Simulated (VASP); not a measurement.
GaSb3:

```
CELL_PARAMETERS angstrom
5.40379 0.00000 0.00000
0.00000 5.40379 0.00000
0.00000 0.00000 5.40379
ATOMIC_POSITIONS crystal
Ga 0.00000 0.00000 0.00000
Sb 0.50000 0.00000 0.00000
Sb 0.00000 0.00000 0.50000
Sb 0.00000 0.50000 0.00000
```

* Program: VASP 6.6.1
* Task: relaxation of cell and atoms
* Functional: PBE
* Potentials or basis: VASP PAW PBE potentials, release 64 (Ga_d, Sb)
* Cutoff: 500 eV
* k mesh: 3 × 3 × 3
* Occupations: gaussian, width 0.01 eV
* Spin: no spin polarisation

At the start: pressure 1.2 GPa; volume 39.45 Å³/atom.

Task: How do energy, volume and symmetry change on relaxing?

Result: Over 3 steps the energy falls by 5.3 meV/atom and the volume is 40.90 Å³/atom (+3.7 %); space group Pm-3m (No. 221, to 0.1 Å) before and after.

The path:
```tsv
step	energy change (eV)	largest force (eV/Å)	pressure (GPa)	volume (Å³)
1	0.0000	0.0000	1.22	157.80
2	-0.0207	0.0000	-0.20	164.73
3	-0.0213	0.0000	0.00	163.62
```

Final structure:
```
CELL_PARAMETERS angstrom
5.46947 0.00000 0.00000
0.00000 5.46947 0.00000
0.00000 0.00000 5.46947
ATOMIC_POSITIONS crystal
Ga 0.00000 0.00000 0.00000
Sb 0.50000 0.00000 0.00000
Sb 0.00000 0.00000 0.50000
Sb 0.00000 0.50000 0.00000
```

Caveat: the k points lie up to 0.38 Å⁻¹ apart in the final cell, too coarse for converged energies and pressures of a metal.

Time and hardware: the PBE cell relaxation behind this (4 atoms in its input) took 40 s of wall time on one MPI rank of Intel Xeon 8481C. Launch command: `mpirun -np 1 vasp_std > vasp.out`. The host was shared with other jobs, which can slow a run.
